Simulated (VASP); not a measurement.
# CdH2 (Fm-3m) in VASP: a series of runs

The runs below take CdH2 through single point, with PBE-based screened hybrid with 100 % exact exchange, HSE06, r2SCAN.

Everything below comes from runs of VASP 6.6.1. Logs are shortened: lines on timing, memory, paths and dates and some standing lists are left out, and cuts for length are marked.

## 1. The cell of the first run

Symmetry: Fm-3m, No. 225, cubic system. The conventional cell has a = 5.054 Å, b = 5.054 Å, c = 5.054 Å, α = 90.00°, β = 90.00°, γ = 90.00°. Cd (site symmetry m-3m) has 8 H at 2.19 Å within 2.9 Å. Within 2.9 Å of H (site symmetry -43m) lie 4 Cd at 2.19 Å and 6 H at 2.53 Å.

## 2. Single point, PBE-based screened hybrid with 100 % exact exchange

Input file POSCAR:

```
CdH2
1.0
    0.0000000000      2.5271675656      2.5271675656
    2.5271675656      0.0000000000      2.5271675656
    2.5271675656      2.5271675656      0.0000000000
Cd H
1 2
Direct
    0.0000000000      0.0000000000      0.0000000000
    0.2500000000      0.2500000000      0.2500000000
    0.7500000000      0.7500000000      0.7500000000
```

Input file INCAR.step1:

```
ALGO     = Normal         # electronic algorithm
EDIFF    = 1E-5           # SCF threshold, eV
ENCUT    = 400            # plane-wave cutoff, eV
GGA      = PE             # functional
GGA_COMPAT= F            
ISIF     = 2              # what is computed and relaxed
ISMEAR   = -1             # smearing method
LASPH    = T              # aspherical terms in the spheres
LCHARG   = F              # write CHGCAR
LREAL    = F              # projectors in reciprocal space
LWAVE    = T              # write WAVECAR
NBANDS   = 14             # bands
NELM     = 120            # most SCF steps
PREC     = Accurate       # precision mode
SIGMA    = 0.02           # smearing width, eV
```

Input file INCAR.step2:

```
AEXX     = 1.0            # exact-exchange fraction
AGGAC    = 1.0          
ALDAC    = 1.0          
ALGO     = Normal         # electronic algorithm
EDIFF    = 1E-6           # SCF threshold, eV
ENCUT    = 400            # plane-wave cutoff, eV
GGA      = PE             # functional
GGA_COMPAT= F            
HFSCREEN = 0.1            # screening, 1/A
ISIF     = 2              # what is computed and relaxed
ISMEAR   = -1             # smearing method
ISTART   = 1            
LASPH    = T              # aspherical terms in the spheres
LCHARG   = F              # write CHGCAR
LHFCALC  = T              # exact exchange
LREAL    = F              # projectors in reciprocal space
LWAVE    = F              # write WAVECAR
NBANDS   = 14             # bands
NELM     = 120            # most SCF steps
PREC     = Accurate       # precision mode
PRECFOCK = Normal       
SIGMA    = 0.02           # smearing width, eV
```

Input file KPOINTS:

```
k-points
0
Gamma
  4 4 4
```

Potentials or basis: VASP PAW PBE potentials, release 64 (Cd, H).

Command:

```console
> cat potpaw_PBE.64/Cd/POTCAR potpaw_PBE.64/H/POTCAR > POTCAR
> cp INCAR.step1 INCAR
> mpirun -np 1 vasp_std > vasp.out
> cp INCAR.step2 INCAR
> mpirun -np 1 vasp_std > vasp.out
```

OUTCAR:

```text
AEXX = 1.0
   EDIFF = 1E-6
   ENCUT = 400
   GGA = PE
   HFSCREEN = 0.1
   ISIF = 2
   ISMEAR = -1
   ISTART = 1
   LASPH = T
   LHFCALC = T
   LREAL = F
   NELM = 120
   PREC = Accurate
   PRECFOCK = Normal

 ion  position               nearest neighbor table
   1  0.000  0.000  0.000-   3 2.19   3 2.19   3 2.19   2 2.19   3 2.19   2 2.19   2 2.19   2 2.19

   2  0.250  0.250  0.250-   1 2.19   1 2.19   1 2.19   1 2.19
   3  0.750  0.750  0.750-   1 2.19   1 2.19   1 2.19   1 2.19

  LATTYP: Found a face centered cubic cell.
 ALAT       =     5.0543351312

  Lattice vectors:

 A1 = (   0.0000000000,   2.5271675656,   2.5271675656)
 A2 = (   2.5271675656,   0.0000000000,   2.5271675656)
 A3 = (   2.5271675656,   2.5271675656,   0.0000000000)

Analysis of symmetry for initial positions (statically):
=====================================================================
 Subroutine PRICEL returns:
 Original cell was already a primitive cell.

 Routine SETGRP: Setting up the symmetry group for a
 face centered cubic supercell.

 Subroutine GETGRP returns: Found 48 space group operations
 (whereof 48 operations were pure point group operations)
 out of a pool of 48 trial point group operations.

The static configuration has the point symmetry O_h .

Analysis of symmetry for dynamics (positions and initial velocities):
=====================================================================
 Subroutine PRICEL returns:
 Original cell was already a primitive cell.

 Routine SETGRP: Setting up the symmetry group for a
 face centered cubic supercell.

 Subroutine GETGRP returns: Found 48 space group operations
 (whereof 48 operations were pure point group operations)
 out of a pool of 48 trial point group operations.

The dynamic configuration has the point symmetry O_h .

 Subroutine INISYM returns: Found 48 space group operations
 (whereof 48 operations are pure point group operations),
 and found     1 'primitive' translations

----------------------------------------------------------------------------------------

                                     Primitive cell

  volume of cell :      32.2799

  direct lattice vectors                    reciprocal lattice vectors
     0.000000000  2.527167566  2.527167566    -0.197849959  0.197849959  0.197849959
     2.527167566  0.000000000  2.527167566     0.197849959 -0.197849959  0.197849959
     2.527167566  2.527167566  0.000000000     0.197849959  0.197849959 -0.197849959

  length of vectors
     3.573954646  3.573954646  3.573954646     0.342686182  0.342686182  0.342686182

  position of ions in fractional coordinates (direct lattice)
     0.000000000  0.000000000  0.000000000
     0.250000000  0.250000000  0.250000000
     0.750000000  0.750000000  0.750000000

  ion indices of the primitive-cell ions
   primitive index   ion index
                 1           1
                 2           2
                 3           3

----------------------------------------------------------------------------------------

 KPOINTS: k-points

Automatic generation of k-mesh.
 Grid dimensions read from file:
 generate k-points for:    4    4    4

 Generating k-lattice:

  Cartesian coordinates                     Fractional coordinates (reciprocal lattice)
    -0.049462490  0.049462490  0.049462490     0.250000000  0.000000000  0.000000000
     0.049462490 -0.049462490  0.049462490     0.000000000  0.250000000  0.000000000
     0.049462490  0.049462490 -0.049462490     0.000000000  0.000000000  0.250000000

  Length of vectors
     0.085671545  0.085671545  0.085671545

  Shift w.r.t. Gamma in fractional coordinates (k-lattice)
     0.000000000  0.000000000  0.000000000

 Subroutine IBZKPT returns following result:
 ===========================================

 Found      8 irreducible k-points:

 Following reciprocal coordinates:
            Coordinates               Weight
  0.000000  0.000000  0.000000      1.000000
  0.250000  0.000000  0.000000      8.000000
  0.500000  0.000000  0.000000      4.000000
  0.250000  0.250000  0.000000      6.000000
  0.500000  0.250000  0.000000     24.000000
 -0.250000  0.250000  0.000000     12.000000
  0.500000  0.500000  0.000000      3.000000
 -0.250000  0.500000  0.250000      6.000000
   k-points           NKPTS =      8   k-points in BZ     NKDIM =     64   number of bands    NBANDS=     14
   number of dos      NEDOS =    301   number of ions     NIONS =      3
   total plane-waves  NPLWV =  13824
   dimension x,y,z NGX =    24 NGY =   24 NGZ =   24
   dimension x,y,z NGXF=    48 NGYF=   48 NGZF=   48
   ions per type =               1   2
   NGX,Y,Z   is equivalent  to a cutoff of  11.16, 11.16, 11.16 a.u.
   NGXF,Y,Z  is equivalent  to a cutoff of  22.33, 22.33, 22.33 a.u.
 SYSTEM =  unknown system
   PREC   = accura    normal or accurate (medium, high low for compatibility)
   ISTART =      1    job   : 0-new  1-cont  2-samecut
   ICHARG =      0    charge: 1-file 2-atom 10-const
   ISPIN  =      1    spin polarized calculation?
   LNONCOLLINEAR =      F non collinear calculations
   LSORBIT =      F    spin-orbit coupling
   LASPH  =      T    aspherical Exc in radial PAW
   ENCUT  =  400.0 eV  29.40 Ry    5.42 a.u.   5.83  5.83  5.83*2*pi/ulx,y,z
   NELM   =    120;   NELMIN=  2; NELMDL=  0     # of ELM steps
   EDIFF  = 0.1E-05   stopping-criterion for ELM
   LREAL  =      F    real-space projection
   EDIFFG = 0.1E-04   stopping-criterion for IOM
   NSW    =      0    number of steps for IOM
   IBRION =     -1    ionic relax: 0-MD 1-quasi-New 2-CG
   NFREE  =      0    steps in history (QN), initial steepest desc. (CG)
   ISIF   =      2    stress and relaxation
   ISYM   =      3    0-nonsym 1-usesym 2-fastsym
   POTIM  = 0.5000    time-step for ionic-motion
   TEBEG  =    0.0;   TEEND  =   0.0 temperature during run
   PSTRESS=    0.0 pullay stress
   NELECT =      14.0000    total number of electrons
   NUPDOWN=      -1.0000    fix difference up-down
   EMIN   =  10.00;   EMAX   =-10.00  energy-range for DOS
   EFERMI =   0.00;   METHOD = LEGACY
   ISMEAR =    -1;   SIGMA  =   0.02  broadening in eV -4-tet -1-fermi 0-gaus
   EFERMI_NEDOS =   21; number of points for ismear=-14 and -15
   IALGO  =     38    algorithm
   IMIX   =      1    mixing-type and parameters
     AMIX     =   0.40;   BMIX     =  1.00
     AMIX_MAG =   1.60;   BMIX_MAG =  1.00
  volume/ion in A,a.u.               =      10.76        72.61
  Fermi-wavevector in a.u.,A,eV,Ry     =   1.239196  2.341742 20.893211  1.535608
  Thomas-Fermi vector in A             =   2.373690
   LORBIT       =      0    0 simple, 1 ext, 2 COOP (PROOUT), +10 PAW based schemes
   GGA     = PE    functional components
   LHFCALC =     T    Hartree Fock is set to
   PRECFOCK=normal    Normal, Fast or Accurate (Low or Medium for compatibility)
   ENCUT4O =  -1.0   cutoff for four orbital integrals eV
   NKREDX  =     1    reduce k-point grid by
   NKREDY  =     1    reduce k-point grid by
   NKREDZ  =     1    reduce k-point grid by
   AEXX    =    1.0000 exact exchange contribution
   HFSCREEN=    0.1000 screening length (either q_TF or 0.3 A-1)
   HFSCREENC=   0.1000 screening length for correlation (either q_TF or 0.3 A-1)
   ENCUTFOCK=  -1.0 apply spherical cutoff to Coloumb kernel
   IVDW    =     0    specifies the selected vdW correction
   LEPSILON=     F    determine dielectric tensor
   LRPA    =     F    only Hartree local field effects (RPA)
 non-spin polarized calculation
  energy-cutoff  :      400.00
  volume of cell :       32.28
 maximum number of plane-waves:       604
  NGX = 18; NGY = 18; NGZ = 18

 number of electron      13.9999994 magnetization

 Free energy of the ion-electron system (eV)
  ---------------------------------------------------
  ext. energy  EPLUGINS =         0.00000000
  ---------------------------------------------------
  free energy    TOTEN  =       -12.42900319 eV

  energy without entropy =      -12.42900319  energy(sigma->0) =      -12.42900319

 E-fermi :  -0.2404     XC(G=0):  -2.3841

 val. band max:       -0.7679736340   @ k =   0.0000   0.0000   0.0000
 cond. band min:       3.1912551945   @ k =   0.5000   0.5000   0.0000
 fundamental gap:      3.9592288285
 Fermi energy:        -0.2404289202

 k-point     1 :       0.0000    0.0000    0.0000
  band No.  band energies     occupation
      1     -15.4689      2.00000
      2     -15.4689      2.00000
      3     -15.4689      2.00000
      4     -15.0650      2.00000
      5     -15.0650      2.00000
      6     -14.2351      2.00000
      7      -0.7680      2.00000
      8      16.2639      0.00000
      9      16.2639      0.00000
     10      16.2639      0.00000
     11      16.5091      0.00000
     12      17.0082      0.00000
     13      17.0082      0.00000
     14      17.0082      0.00000

 k-point     2 :       0.2500    0.0000    0.0000
  band No.  band energies     occupation
      1     -15.7662      2.00000
      2     -15.3899      2.00000
      3     -15.3899      2.00000
      4     -15.0574      2.00000
      5     -15.0574      2.00000
      6     -12.5548      2.00000
      7      -2.0977      2.00000
      8      10.4823      0.00000
      9      13.4747      0.00000
     10      14.0623      0.00000
     11      14.0623      0.00000
     12      18.0957      0.00000
     13      18.0957      0.00000
     14      21.3443      0.00000

 k-point     3 :       0.5000    0.0000    0.0000
  band No.  band energies     occupation
      1     -16.0807      2.00000
      2     -15.3761      2.00000
      3     -15.3761      2.00000
      4     -14.9804      2.00000
      5     -14.9804      2.00000
      6      -8.1957      2.00000
      7      -7.0984      2.00000
      8      10.1592      0.00000
      9      11.1654      0.00000
     10      13.3961      0.00000
     11      13.3961      0.00000
     12      16.2274      0.00000
     13      16.2274      0.00000
     14      24.6591      0.00000

 k-point     4 :       0.2500    0.2500    0.0000
  band No.  band energies     occupation
      1     -15.8541      2.00000
      2     -15.2718      2.00000
      3     -15.2718      2.00000
      4     -15.2401      2.00000
      5     -14.9754      2.00000
      6     -12.1554      2.00000
      7      -1.2938      2.00000
      8       9.7633      0.00000
      9      10.6019      0.00000
     10      10.6019      0.00000
     11      13.4481      0.00000
     12      20.9760      0.00000
     13      21.0064      0.00000
     14      23.1040      0.00000

 k-point     5 :       0.5000    0.2500    0.0000
  band No.  band energies     occupation
      1     -15.9648      2.00000
      2     -15.4223      2.00000
      3     -15.2535      2.00000
      4     -15.2019      2.00000
      5     -14.9548      2.00000
      6      -8.5755      2.00000
      7      -4.4431      2.00000
      8       6.0311      0.00000
      9       8.7152      0.00000
     10      10.0329      0.00000
     11      16.8161      0.00000
     12      18.2777      0.00000
     13      21.1078      0.00000
     14      22.8832      0.00000

 k-point     6 :      -0.2500    0.2500    0.0000
  band No.  band energies     occupation
      1     -15.7360      2.00000
      2     -15.6240      2.00000
      3     -15.2522      2.00000
      4     -15.1085      2.00000
      5     -15.1037      2.00000
      6      -9.7478      2.00000
      7      -4.0081      2.00000
      8       6.4025      0.00000
      9      10.4020      0.00000
     10      12.6797      0.00000
     11      14.3411      0.00000
     12      19.4941      0.00000
     13      20.7746      0.00000
     14      21.5685      0.00000

 k-point     7 :       0.5000    0.5000    0.0000
  band No.  band energies     occupation
      1     -16.2141      2.00000
      2     -15.4316      2.00000
      3     -15.0616      2.00000
      4     -15.0616      2.00000
      5     -14.8854      2.00000
      6      -8.5131      2.00000
      7      -1.6535      2.00000
      8       3.1913      0.00000
      9       8.2892      0.00000
     10       8.2892      0.00000
     11      12.5025      0.00000
     12      21.5240      0.00000
     13      26.6716      0.00000
     14      28.5157      0.00000

 k-point     8 :      -0.2500    0.5000    0.2500
  band No.  band energies     occupation
      1     -15.7399      2.00000
      2     -15.7399      2.00000
      3     -15.2965      2.00000
      4     -15.0635      2.00000
      5     -15.0105      2.00000
      6      -5.8178      2.00000
      7      -5.8178      2.00000
      8       4.0563      0.00000
      9       5.5029      0.00000
     10      14.6352      0.00000
     11      14.6352      0.00000
     12      18.2399      0.00000
     13      20.7141      0.00000
     14      26.3040      0.00000

------------------------ aborting loop because EDIFF is reached ----------------------------------------

  FORCE on cell =-STRESS in cart. coord.  units (eV):
  Direction    XX          YY          ZZ          XY          YZ          ZX
  --------------------------------------------------------------------------------------
  -------------------------------------------------------------------------------------
  Total       -0.5533448     -0.5533448     -0.5533448      0.0000000      0.0000000      0.0000000
  in kB      -27.4646659    -27.4646659    -27.4646659      0.0000000      0.0000000      0.0000000
  external PRESSURE =     -27.4646659 kB  Pullay stress =       0.0000000 kB

 VOLUME and BASIS-vectors are now :
 -----------------------------------------------------------------------------
  energy-cutoff  :      400.00
  volume of cell :       32.28
      direct lattice vectors                 reciprocal lattice vectors
     0.000000000  2.527167566  2.527167566    -0.197849959  0.197849959  0.197849959
     2.527167566  0.000000000  2.527167566     0.197849959 -0.197849959  0.197849959
     2.527167566  2.527167566  0.000000000     0.197849959  0.197849959 -0.197849959

 POSITION                                       TOTAL-FORCE (eV/Angst)
 -----------------------------------------------------------------------------------
      0.00000      0.00000      0.00000        -0.000000      0.000000     -0.000000
      1.26358      1.26358      1.26358         0.000000     -0.000000      0.000000
      3.79075      3.79075      3.79075        -0.000000      0.000000     -0.000000
 -----------------------------------------------------------------------------------
    total drift:                                0.000002      0.000002      0.000002

  FREE ENERGIE OF THE ION-ELECTRON SYSTEM (eV)
  ---------------------------------------------------
  free  energy   TOTEN  =       -12.4290031920 eV

  energy  without entropy=      -12.4290031920  energy(sigma->0) =      -12.42900319
```

Run time: 3.9 min. Hardware: 1 thread of Intel Xeon (Emerald Rapids), shared host; peak memory 0.24 GiB.

What came out:

```yaml
Free_energy: -12.4290 eV
Pressure: -2.7 GPa
Band_gap_on_the_k_mesh: 3.96 eV (least direct gap 4.84 eV)
```

Caveat: the k points lie up to 0.54 Å⁻¹ apart; the structure was generated, so it needn't be the stable form of CdH2; the PAW data sets were made with another functional, which shifts forces and pressure a little. A k mesh can miss the band edges.

(Part 1 of 2 ends here.)

The gap in the log of VASP goes by the Fermi energy; the results here count the filled bands.